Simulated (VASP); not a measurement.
# SiS3 (Im-3m) in VASP: a series of runs

SiS3 is run at these levels: PBE; tasks: single point.

Everything below comes from runs of VASP 6.6.1. Logs are shortened: lines on timing, memory, paths and dates and some standing lists are left out, and cuts for length are marked.

## (1) The cell of the first run

Symmetry: Im-3m, No. 229, cubic system. The conventional cell has a = 5.165 Å, b = 5.165 Å, c = 5.165 Å, α = 90.00°, β = 90.00°, γ = 90.00°. Within 3.4 Å of Si (site symmetry m-3m) lie 6 S at 2.58 Å. Within 3.4 Å of S (site symmetry 4/mmm) lie 2 Si at 2.58 Å and 4 S at 2.58 Å.

The cell was generated, and may not be a known phase.

## (2) Single point, PBE

The input, INCAR:

```
SYSTEM = SiS3
ALGO = Normal
EDIFF = 1E-6
ENCUT = 500
GGA = PE
GGA_COMPAT = .False.
ISIF = 2
ISMEAR = 0
LASPH = .True.
LCHARG = .False.
LREAL = .False.
LWAVE = .False.
NBANDS = 19
NELM = 120
PREC = Accurate
SIGMA = 0.1
```

The input, KPOINTS:

```
k-points
0
Gamma
  6 6 6
  0 0 0
```

The input, POSCAR:

```
SiS3
1.0
   -2.5823868862      2.5823868862      2.5823868862
    2.5823868862     -2.5823868862      2.5823868862
    2.5823868862      2.5823868862     -2.5823868862
Si S
1 3
Direct
    0.0000000000      0.0000000000      0.0000000000
    0.0000000000      0.5000000000      0.5000000000
    0.5000000000      0.0000000000      0.5000000000
    0.5000000000      0.5000000000      0.0000000000
```

Potentials or basis: VASP PAW PBE potentials, release 64 (Si, S).

Started as:

```console
$ cat potpaw_PBE.64/Si/POTCAR potpaw_PBE.64/S/POTCAR > POTCAR
$ mpirun -np 1 vasp_std > vasp.out
```

OUTCAR:

```text
SYSTEM = SiS3
   EDIFF = 1E-6
   ENCUT = 500
   GGA = PE
   ISIF = 2
   ISMEAR = 0
   LASPH = .True.
   LREAL = .False.
   NELM = 120
   PREC = Accurate

 ion  position               nearest neighbor table
   1  0.000  0.000  0.000-   2 2.58   3 2.58   4 2.58   2 2.58   3 2.58   4 2.58
   2  0.000  0.500  0.500-   1 2.58   3 2.58   4 2.58   1 2.58   4 2.58   3 2.58
   3  0.500  0.000  0.500-   1 2.58   2 2.58   4 2.58   4 2.58   1 2.58   2 2.58
   4  0.500  0.500  0.000-   1 2.58   2 2.58   3 2.58   3 2.58   2 2.58   1 2.58

  LATTYP: Found a body centered cubic cell.
 ALAT       =     5.1647737724

  Lattice vectors:

 A1 = (  -2.5823868862,   2.5823868862,   2.5823868862)
 A2 = (   2.5823868862,  -2.5823868862,   2.5823868862)
 A3 = (   2.5823868862,   2.5823868862,  -2.5823868862)

Analysis of symmetry for initial positions (statically):
=====================================================================
 Subroutine PRICEL returns:
 Original cell was already a primitive cell.

 Routine SETGRP: Setting up the symmetry group for a
 body centered cubic supercell.

 Subroutine GETGRP returns: Found 48 space group operations
 (whereof 48 operations were pure point group operations)
 out of a pool of 48 trial point group operations.

The static configuration has the point symmetry O_h .

Analysis of symmetry for dynamics (positions and initial velocities):
=====================================================================
 Subroutine PRICEL returns:
 Original cell was already a primitive cell.

 Routine SETGRP: Setting up the symmetry group for a
 body centered cubic supercell.

 Subroutine GETGRP returns: Found 48 space group operations
 (whereof 48 operations were pure point group operations)
 out of a pool of 48 trial point group operations.

The dynamic configuration has the point symmetry O_h .

 Subroutine INISYM returns: Found 48 space group operations
 (whereof 48 operations are pure point group operations),
 and found     1 'primitive' translations

----------------------------------------------------------------------------------------

                                     Primitive cell

  volume of cell :      68.8849

  direct lattice vectors                    reciprocal lattice vectors
    -2.582386886  2.582386886  2.582386886     0.000000000  0.193619323  0.193619323
     2.582386886 -2.582386886  2.582386886     0.193619323  0.000000000  0.193619323
     2.582386886  2.582386886 -2.582386886     0.193619323  0.193619323  0.000000000

  length of vectors
     4.472825292  4.472825292  4.472825292     0.273819072  0.273819072  0.273819072

  position of ions in fractional coordinates (direct lattice)
     0.000000000  0.000000000  0.000000000
     0.000000000  0.500000000  0.500000000
     0.500000000  0.000000000  0.500000000
     0.500000000  0.500000000  0.000000000

  ion indices of the primitive-cell ions
   primitive index   ion index
                 1           1
                 2           2
                 3           3
                 4           4

----------------------------------------------------------------------------------------

 KPOINTS: k-points

Automatic generation of k-mesh.
 Grid dimensions read from file:
 generate k-points for:    6    6    6

 Generating k-lattice:

  Cartesian coordinates                     Fractional coordinates (reciprocal lattice)
     0.000000000  0.032269887  0.032269887     0.166666667  0.000000000  0.000000000
     0.032269887  0.000000000  0.032269887     0.000000000  0.166666667  0.000000000
     0.032269887  0.032269887  0.000000000     0.000000000  0.000000000  0.166666667

  Length of vectors
     0.045636512  0.045636512  0.045636512

  Shift w.r.t. Gamma in fractional coordinates (k-lattice)
     0.000000000  0.000000000  0.000000000

 Subroutine IBZKPT returns following result:
 ===========================================

 Found     16 irreducible k-points:

 Following reciprocal coordinates:
            Coordinates               Weight
  0.000000  0.000000  0.000000      1.000000
  0.166667  0.000000  0.000000     12.000000
  0.333333  0.000000  0.000000     12.000000
  0.500000  0.000000  0.000000      6.000000
  0.166667  0.166667  0.000000     24.000000
  0.333333  0.166667  0.000000     48.000000
[... 8 lines left out ...]
  0.500000  0.500000  0.333333     12.000000
  0.500000  0.500000  0.500000      1.000000
   k-points           NKPTS =     16   k-points in BZ     NKDIM =     16   number of bands    NBANDS=     19
   number of dos      NEDOS =    301   number of ions     NIONS =      4
   total plane-waves  NPLWV =  46656
   dimension x,y,z NGX =    36 NGY =   36 NGZ =   36
   dimension x,y,z NGXF=    72 NGYF=   72 NGZF=   72
   ions per type =               1   3
   NGX,Y,Z   is equivalent  to a cutoff of  13.38, 13.38, 13.38 a.u.
   NGXF,Y,Z  is equivalent  to a cutoff of  26.76, 26.76, 26.76 a.u.
 SYSTEM =  SiS3
   PREC   = accura    normal or accurate (medium, high low for compatibility)
   ISTART =      0    job   : 0-new  1-cont  2-samecut
   ICHARG =      2    charge: 1-file 2-atom 10-const
   ISPIN  =      1    spin polarized calculation?
   LNONCOLLINEAR =      F non collinear calculations
   LSORBIT =      F    spin-orbit coupling
   LASPH  =      T    aspherical Exc in radial PAW
   ENCUT  =  500.0 eV  36.75 Ry    6.06 a.u.   8.15  8.15  8.15*2*pi/ulx,y,z
   NELM   =    120;   NELMIN=  2; NELMDL= -5     # of ELM steps
   EDIFF  = 0.1E-05   stopping-criterion for ELM
   LREAL  =      F    real-space projection
   EDIFFG = 0.1E-04   stopping-criterion for IOM
   NSW    =      0    number of steps for IOM
   IBRION =     -1    ionic relax: 0-MD 1-quasi-New 2-CG
   NFREE  =      0    steps in history (QN), initial steepest desc. (CG)
   ISIF   =      2    stress and relaxation
   ISYM   =      2    0-nonsym 1-usesym 2-fastsym
   POTIM  = 0.5000    time-step for ionic-motion
   TEBEG  =    0.0;   TEEND  =   0.0 temperature during run
   PSTRESS=    0.0 pullay stress
   NELECT =      22.0000    total number of electrons
   NUPDOWN=      -1.0000    fix difference up-down
   EMIN   =  10.00;   EMAX   =-10.00  energy-range for DOS
   EFERMI =   0.00;   METHOD = LEGACY
   ISMEAR =     0;   SIGMA  =   0.10  broadening in eV -4-tet -1-fermi 0-gaus
   EFERMI_NEDOS =   21; number of points for ismear=-14 and -15
   IALGO  =     38    algorithm
   IMIX   =      4    mixing-type and parameters
     AMIX     =   0.40;   BMIX     =  1.00
     AMIX_MAG =   1.60;   BMIX_MAG =  1.00
  volume/ion in A,a.u.               =      17.22       116.21
  Fermi-wavevector in a.u.,A,eV,Ry     =   1.119028  2.114657 17.037548  1.252224
  Thomas-Fermi vector in A             =   2.255664
   LORBIT       =      0    0 simple, 1 ext, 2 COOP (PROOUT), +10 PAW based schemes
   GGA     = PE    functional components
   LHFCALC =     F    Hartree Fock is set to
   AEXX    =    0.0000 exact exchange contribution
   IVDW    =     0    specifies the selected vdW correction
   LEPSILON=     F    determine dielectric tensor
   LRPA    =     F    only Hartree local field effects (RPA)
 non-spin polarized calculation
 Gauss-broadening in eV      SIGMA  =   0.10
  energy-cutoff  :      500.00
  volume of cell :       68.88
 maximum number of plane-waves:      1766
 NGX is ok and might be reduce to    36

 number of electron      21.9999996 magnetization

 Free energy of the ion-electron system (eV)
  ---------------------------------------------------
  ext. energy  EPLUGINS =         0.00000000
  ---------------------------------------------------
  free energy    TOTEN  =       -16.27810612 eV

  energy without entropy =      -16.25152416  energy(sigma->0) =      -16.26481514

 E-fermi :   7.2528     XC(G=0): -10.4855

 val. band max:        7.2237266249   @ k =  -0.3333   0.3333   0.1667
 cond. band min:       7.2748028906   @ k =   0.3333   0.3333   0.0000
 fundamental gap:      0.0510762657
 Fermi energy:         7.2527879589

 k-point     1 :       0.0000    0.0000    0.0000
  band No.  band energies     occupation
      1      -9.1702      2.00000
      2      -4.1864      2.00000
      3      -4.1864      2.00000
      4       1.5161      2.00000
      5       1.5161      2.00000
      6       1.5161      2.00000
[... 11 lines left out ...]
     18      14.4360      0.00000
     19      14.4751      0.00000

 k-point     2 :       0.1667    0.0000    0.0000
  band No.  band energies     occupation
      1      -8.9396      2.00000
      2      -4.6803      2.00000
      3      -4.3624      2.00000
      4       0.4757      2.00000
      5       1.3806      2.00000
      6       1.9454      2.00000
[... 11 lines left out ...]
     18      13.3606      0.00000
     19      14.2388      0.00000

 k-point     3 :       0.3333    0.0000    0.0000
  band No.  band energies     occupation
      1      -8.2827      2.00000
      2      -5.7925      2.00000
      3      -4.6648      2.00000
      4      -0.6305      2.00000
      5       1.1370      2.00000
      6       2.0431      2.00000
[... 11 lines left out ...]
     18      13.6748      0.00000
     19      14.0183      0.00000

 k-point     4 :       0.5000    0.0000    0.0000
  band No.  band energies     occupation
      1      -7.5702      2.00000
      2      -6.7097      2.00000
      3      -4.7977      2.00000
      4      -1.0093      2.00000
      5       1.0261      2.00000
      6       1.9161      2.00000
[... 231 lines left out ...]
     18      14.7720      0.00000
     19      14.7720      0.00000

 k-point    15 :       0.5000    0.5000    0.3333
  band No.  band energies     occupation
      1      -7.1260      2.00000
      2      -6.8658      2.00000
      3      -4.6481      2.00000
      4      -0.2719      2.00000
      5       0.0798      2.00000
      6       0.1696      2.00000
[... 11 lines left out ...]
     18      13.8227      0.00000
     19      13.9124      0.00000

 k-point    16 :       0.5000    0.5000    0.5000
  band No.  band energies     occupation
      1      -6.9470      2.00000
      2      -6.9470      2.00000
      3      -4.4310      2.00000
      4      -0.4948      2.00000
      5      -0.4948      2.00000
      6      -0.4948      2.00000
[... 11 lines left out ...]
     18      13.8434      0.00000
     19      13.8434      0.00000

------------------------ aborting loop because EDIFF is reached ----------------------------------------

  FORCE on cell =-STRESS in cart. coord.  units (eV):
  Direction    XX          YY          ZZ          XY          YZ          ZX
  --------------------------------------------------------------------------------------
  -------------------------------------------------------------------------------------
  Total       -0.1826065     -0.1826065     -0.1826065      0.0000000      0.0000000     -0.0000000
  in kB       -4.2472023     -4.2472023     -4.2472023      0.0000000      0.0000000     -0.0000000
  external PRESSURE =      -4.2472023 kB  Pullay stress =       0.0000000 kB

 VOLUME and BASIS-vectors are now :
 -----------------------------------------------------------------------------
  energy-cutoff  :      500.00
  volume of cell :       68.88
      direct lattice vectors                 reciprocal lattice vectors
    -2.582386886  2.582386886  2.582386886     0.000000000  0.193619323  0.193619323
     2.582386886 -2.582386886  2.582386886     0.193619323  0.000000000  0.193619323
     2.582386886  2.582386886 -2.582386886     0.193619323  0.193619323  0.000000000

 POSITION                                       TOTAL-FORCE (eV/Angst)
 -----------------------------------------------------------------------------------
      0.00000      0.00000      0.00000         0.000000      0.000000     -0.000000
      2.58239      0.00000      0.00000        -0.000000      0.000000     -0.000000
      0.00000      2.58239      0.00000        -0.000000     -0.000000     -0.000000
      0.00000      0.00000      2.58239         0.000000     -0.000000      0.000000
 -----------------------------------------------------------------------------------
    total drift:                                0.000000      0.000000     -0.000000

  FREE ENERGIE OF THE ION-ELECTRON SYSTEM (eV)
  ---------------------------------------------------
  free  energy   TOTEN  =       -16.2781061153 eV

  energy  without entropy=      -16.2515241586  energy(sigma->0) =      -16.26481514
```

Wall time 28 s (1 thread of Intel Xeon 8481C, shared host); peak memory 0.19 GiB.

Results:

| Item | Value |
| --- | --- |
| Free energy | -16.2781 eV |
| Pressure | -0.4 GPa |
| Band gap on the k mesh | zero (bands 11 and 12 overlap by 3.67 eV) |

Levels at points of the mesh, in eV from the Fermi level:
```csv
k point,band 9,band 10,band 11,band 12,band 13,band 14
"(0.00, 0.00, 0.00)",-4.76,-4.76,2.32,2.32,2.32,2.32
"(0.50, 0.00, 0.00)",-2.53,-2.35,-1.56,1.18,1.30,1.90
"(0.50, 0.50, 0.50)",-3.11,-3.11,3.05,3.05,3.05,5.53
```

## (3) Single point, PBE

This run uses another cell than the first one, of 17.56 Å³/atom.

The input, INCAR:

```
SYSTEM = SiS3
PREC = Accurate
ENCUT = 500
EDIFF = 1E-6
ISMEAR = 0
SIGMA = 0.1
LREAL = .False.
LASPH = .True.
NELM = 120
ALGO = Normal
ISIF = 2
LWAVE = .False.
LCHARG = .False.
GGA = PE
NBANDS = 19
GGA_COMPAT = .False.
```

The input, KPOINTS:

```
Automatic mesh
0
Gamma
  4 4 4
  0 0 0
```

The input, POSCAR:

```
SiS3
1.0
   -2.5990129150      2.5990129150      2.5990129150
    2.5990129150     -2.5990129150      2.5990129150
    2.5990129150      2.5990129150     -2.5990129150
Si S
1 3
Direct
    0.0000000000      0.0000000000      0.0000000000
    0.0000000000      0.5000000000      0.5000000000
    0.5000000000      0.0000000000      0.5000000000
    0.5000000000      0.5000000000      0.0000000000
```

Potentials or basis: VASP PAW PBE potentials, release 64 (Si, S).

Started as:

```console
$ cat potpaw_PBE.64/Si/POTCAR potpaw_PBE.64/S/POTCAR > POTCAR
$ mpirun -np 1 vasp_std > vasp.out
```

OUTCAR:

```text
SYSTEM = SiS3
   PREC = Accurate
   ENCUT = 500
   EDIFF = 1E-6
   ISMEAR = 0
   LREAL = .False.
   LASPH = .True.
   NELM = 120
   ISIF = 2
   GGA = PE

 ion  position               nearest neighbor table
   1  0.000  0.000  0.000-   2 2.60   3 2.60   4 2.60   2 2.60   3 2.60   4 2.60
   2  0.000  0.500  0.500-   1 2.60   3 2.60   4 2.60   1 2.60   4 2.60   3 2.60
   3  0.500  0.000  0.500-   1 2.60   2 2.60   4 2.60   4 2.60   1 2.60   2 2.60
   4  0.500  0.500  0.000-   1 2.60   2 2.60   3 2.60   3 2.60   2 2.60   1 2.60

  LATTYP: Found a body centered cubic cell.
 ALAT       =     5.1980258300

  Lattice vectors:

 A1 = (  -2.5990129150,   2.5990129150,   2.5990129150)
 A2 = (   2.5990129150,  -2.5990129150,   2.5990129150)
 A3 = (   2.5990129150,   2.5990129150,  -2.5990129150)

Analysis of symmetry for initial positions (statically):
=====================================================================
 Subroutine PRICEL returns:
 Original cell was already a primitive cell.

 Routine SETGRP: Setting up the symmetry group for a
 body centered cubic supercell.

 Subroutine GETGRP returns: Found 48 space group operations
 (whereof 48 operations were pure point group operations)
[... 153 lines left out ...]

 val. band max:        7.3167122508   @ k =   0.2500   0.0000   0.0000
 cond. band min:       7.5287360866   @ k =   0.2500   0.2500   0.0000
 fundamental gap:      0.2120238358
 Fermi energy:         7.4100820545

 k-point     1 :       0.0000    0.0000    0.0000
  band No.  band energies     occupation
      1      -9.3066      2.00000
      2      -4.5012      2.00000
      3      -4.5012      2.00000
      4       1.2733      2.00000
      5       1.2733      2.00000
      6       1.2733      2.00000
[... 153 lines left out ...]
      6      -0.6191      2.00000
[... 11 lines left out ...]
     18      13.5613      0.00000
     19      13.5613      0.00000

------------------------ aborting loop because EDIFF is reached ----------------------------------------

  FORCE on cell =-STRESS in cart. coord.  units (eV):
  Direction    XX          YY          ZZ          XY          YZ          ZX
  --------------------------------------------------------------------------------------
  -------------------------------------------------------------------------------------
  Total       -0.0564112     -0.0564112     -0.0564112      0.0000000      0.0000000      0.0000000
  in kB       -1.2870357     -1.2870357     -1.2870357      0.0000000      0.0000000      0.0000000
  external PRESSURE =      -1.2870357 kB  Pullay stress =       0.0000000 kB

 VOLUME and BASIS-vectors are now :
 -----------------------------------------------------------------------------
  energy-cutoff  :      500.00
  volume of cell :       70.22
      direct lattice vectors                 reciprocal lattice vectors
    -2.599012915  2.599012915  2.599012915     0.000000000  0.192380729  0.192380729
     2.599012915 -2.599012915  2.599012915     0.192380729  0.000000000  0.192380729
     2.599012915  2.599012915 -2.599012915     0.192380729  0.192380729  0.000000000

 POSITION                                       TOTAL-FORCE (eV/Angst)
 -----------------------------------------------------------------------------------
      0.00000      0.00000      0.00000         0.000000      0.000000     -0.000000
      2.59901      0.00000      0.00000        -0.000000      0.000000      0.000000
      0.00000      2.59901      0.00000        -0.000000     -0.000000     -0.000000
      0.00000      0.00000      2.59901         0.000000     -0.000000      0.000000
 -----------------------------------------------------------------------------------
    total drift:                                0.000000      0.000000     -0.000000

  FREE ENERGIE OF THE ION-ELECTRON SYSTEM (eV)
  ---------------------------------------------------
  free  energy   TOTEN  =       -16.1097930774 eV

  energy  without entropy=      -16.1001927103  energy(sigma->0) =      -16.10499289
```

Wall time 17 s (1 thread of AMD EPYC (Zen 3), shared host); peak memory 0.16 GiB.

What came out:

| Item | Value |
| --- | --- |
| Free energy | -16.1098 eV |
| Pressure | -0.1 GPa |
| Band gap on the k mesh | zero (bands 11 and 12 overlap by 4.99 eV) |

Levels at points of the mesh, in eV from the Fermi level:
| k point | band 9 | band 10 | band 11 | band 12 | band 13 | band 14 |
| --- | --- | --- | --- | --- | --- | --- |
| (0.00, 0.00, 0.00) | -5.02 | -5.02 | 1.77 | 1.77 | 1.77 | 2.02 |
| (0.50, 0.00, 0.00) | -2.99 | -2.79 | -2.00 | 0.72 | 1.00 | 1.55 |
| (0.50, 0.50, 0.50) | -3.48 | -3.48 | 2.44 | 2.44 | 2.44 | 5.18 |

Caveat: the k points lie up to 0.43 Å⁻¹ apart, too coarse for converged energies and pressures of a metal.

The gap in the log of VASP goes by the Fermi energy; the results here count the filled bands.